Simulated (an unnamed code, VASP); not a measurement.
# One calculation of PbSe, two programs

The input POSCAR:

```
PbSe
1.0
    0.0000000000      3.1009263293      3.1009263293
    3.1009263293      0.0000000000      3.1009263293
    3.1009263293      3.1009263293      0.0000000000
Pb Se
1 1
Direct
    0.0000000000      0.0000000000      0.0000000000
    0.5000000000      0.5000000000      0.5000000000
```

Contents of INCAR.step1:

```
PREC     = Accurate       # precision mode
ENCUT    = 520            # plane-wave cutoff, eV
EDIFF    = 1E-5           # SCF threshold, eV
ISMEAR   = -1             # smearing method
SIGMA    = 0.05           # smearing width, eV
LREAL    = F              # projectors in reciprocal space
LASPH    = T              # aspherical terms in the spheres
NELM     = 100            # most SCF steps
ALGO     = Normal         # electronic algorithm
ISIF     = 2              # what is computed and relaxed
LWAVE    = T              # write WAVECAR
LCHARG   = F              # write CHGCAR
GGA      = PE             # functional
NBANDS   = 17             # bands
```

Contents of INCAR.step2:

```
PREC     = Accurate       # precision mode
ENCUT    = 520            # plane-wave cutoff, eV
EDIFF    = 1E-6           # SCF threshold, eV
ISMEAR   = -1             # smearing method
SIGMA    = 0.05           # smearing width, eV
LREAL    = F              # projectors in reciprocal space
LASPH    = T              # aspherical terms in the spheres
NELM     = 100            # most SCF steps
ALGO     = Normal         # electronic algorithm
ISIF     = 2              # what is computed and relaxed
LWAVE    = F              # write WAVECAR
LCHARG   = F              # write CHGCAR
GGA      = B3             # functional
LHFCALC  = T              # exact exchange
AEXX     = 0.2            # exact-exchange fraction
AGGAX    = 0.72         
AGGAC    = 0.81         
ALDAC    = 0.19         
PRECFOCK = Normal       
ISTART   = 1            
NBANDS   = 17             # bands
```

Contents of KPOINTS:

```
regular mesh
0
Gamma
  4 4 4
```

Contents of input.yaml:

```yaml
crystal:
  lattice:
    - [0.0, 3.1009263293, 3.1009263293]
    - [3.1009263293, 0.0, 3.1009263293]
    - [3.1009263293, 3.1009263293, 0.0]
  atoms:
    - { symbol: Pb, position: [0.0, 0.0, 0.0] }
    - { symbol: Se, position: [0.5, 0.5, 0.5] }
hamiltonian:
  xc: b3lyp
  pseudopotentials: { kind: paw }
kpoints:
  mp_grid: { grid: [4, 4, 4] }
scf:
  occupations: { method: fermi_dirac, width: 0.05 }
output:
  forces: true
  stress: true
  eigenvalues: true
```

Alike in both runs: task single point; functional B3LYP; k mesh 4 × 4 × 4; occupations fermi-dirac, width 0.05 eV; no spin polarisation.

```csv
,VASP,unnamed code
version,VASP 6.6.1,unnamed code
potentials or method,"VASP PAW PBE potentials, release 64 (Pb_d, Se)",unnamed-code PAW
plane-wave cutoff (eV),520,420
valence electrons in the cell,20,30
```

```csv
,VASP,unnamed code,unnamed code less VASP
gap on the k mesh at the Fermi level (eV),1.39,1.35,-0.042
least direct gap on the mesh (eV),1.39,1.35,-0.042
pressure (GPa),2.2,2.2,+0.02
```

VASP's potentials were made for PBE, not for B3LYP. VASP's potentials hold 20 valence electrons a cell and the unnamed code's 30, so a difference there can come from the potentials and not from the codes.

The k mesh is coarse, so the values compare programs but aren't converged. Neither program's run includes spin-orbit coupling.

Time and hardware:

|  | VASP | unnamed code |
| --- | --- | --- |
| wall time | not given | 12 s |
| run on | 1 core | 2 threads |
| processor | AMD EPYC 7R43 (Zen 3) | Arm Neoverse V1 |
| launch command | `mpirun -np 1 vasp_std > vasp.out` | `dft run input.yaml --threads 2 --pin off --max-ram 5632MiB --backend cpu --events-out ev --progress --plain --runs-dir out` |

Each time is that of a single run on a shared host, so it is rough. A time includes anything else that the run computed. The unnamed code was a development build. These times show the scale of the cost.
